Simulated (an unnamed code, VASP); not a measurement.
AlGa2 in VASP and in the unnamed code

Contents of INCAR:

```
SYSTEM = AlGa2
  PREC = Accurate
  ENCUT = 600
  EDIFF = 1E-6
  ISMEAR = 0
  SIGMA = 0.1
  LREAL = .FALSE.
  LASPH = .TRUE.
  NELM = 80
  ALGO = Fast
  ISIF = 3
  LWAVE = .FALSE.
  LCHARG = .FALSE.
  GGA = PE
  IBRION = 2
  NSW = 100
  EDIFFG = -0.01
```

The input KPOINTS:

```
Automatic mesh
0
G
  12 12 4
  0 0 0
```

POSCAR

```
AlGa2
1.0
    2.9676486405      0.0000000000      0.0000000000
   -1.4838243203      2.5700591122      0.0000000000
    0.0000000000      0.0000000000     14.2082188945
Al Ga
2 4
Direct
    0.0000000000      0.0000000000      0.0000000000
    0.0000000000      0.0000000000      0.5000000000
    0.3333333333      0.6666666667      0.8430445496
    0.3333333333      0.6666666667      0.6569554504
    0.6666666667      0.3333333333      0.1569554504
    0.6666666667      0.3333333333      0.3430445496
```

Input for the unnamed code:

```yaml
crystal:
  lattice:
    - [2.9676486405, 0.0, 0.0]
    - [-1.4838243203, 2.5700591122, 0.0]
    - [0.0, 0.0, 14.2082188945]
  atoms:
    - { symbol: Al, position: [0.0, 0.0, 0.0] }
    - { symbol: Al, position: [0.0, 0.0, 0.5] }
    - { symbol: Ga, position: [0.3333333333, 0.6666666667, 0.8430445496] }
    - { symbol: Ga, position: [0.3333333333, 0.6666666667, 0.6569554504] }
    - { symbol: Ga, position: [0.6666666667, 0.3333333333, 0.1569554504] }
    - { symbol: Ga, position: [0.6666666667, 0.3333333333, 0.3430445496] }
basis:
  ecutwfc: 420
kpoints:
  mp_grid: { grid: [12, 12, 4] }
hamiltonian:
  xc: pbe
scf:
  occupations: { method: gaussian, width: 0.1 }
output:
  forces: true
  stress: true
  eigenvalues: true
  write_density: true
  write_potential: true
  elf: true
  volumetric_format: npy
relax:
  adjacent_minimum: "off"
  f_tol: 0.01
  max_steps: 80
  cell: { stress_tol: 0.05 }
```

Change from the starting cell: species swapped into the VS2 type (P6_3/mmc, No. 194).

Alike in both runs: task relaxation of cell and atoms; functional PBE; k mesh 12 × 12 × 4; occupations gaussian, width 0.1 eV; no spin polarisation.

|  | VASP | unnamed code |
| --- | --- | --- |
| version | VASP 6.6.1 | unnamed code |
| potentials or method | VASP PAW PBE potentials, release 64 (Al, Ga_d) | scalar-relativistic, plane waves, PAW |
| plane-wave cutoff (eV) | 600 | 420 |
| valence electrons in the cell | 58 | 58 |

|  | VASP | unnamed code | unnamed code less VASP |
| --- | --- | --- | --- |
| gap on the k mesh at the Fermi level, each at its own relaxed structure (eV) | none | none | - |
| relaxed volume (Å³/atom) | 17.92 | 17.91 | -0.003 |
| relaxed length of the cell vector where the two differ most in proportion (Å) | 14.309 | 14.299 | -0.0098 |

A gap of «none» marks a metal or a gap that the smearing closes.

Noted on VASP's run: too few bands were computed for a metal, which touches its energy and stress.

Cost of the runs:

|  | VASP | unnamed code |
| --- | --- | --- |
| wall time | not given | 70 s |
| run on | 1 core | 1 thread |
| processor | Intel Xeon 6975P-C (Granite Rapids) | AMD EPYC 7R43 (Zen 3) |
| launch command | `mpirun -np 1 vasp_std > vasp.out` | `dft run input.yaml --threads 1 --pin off --max-ram 2560MiB --backend cpu --events-out ev --progress --plain --runs-dir out` |

Each run was timed once on a host shared with other jobs, which can slow it. The unnamed code's time covers its whole relaxation, of 6 steps. The unnamed code was a development build.
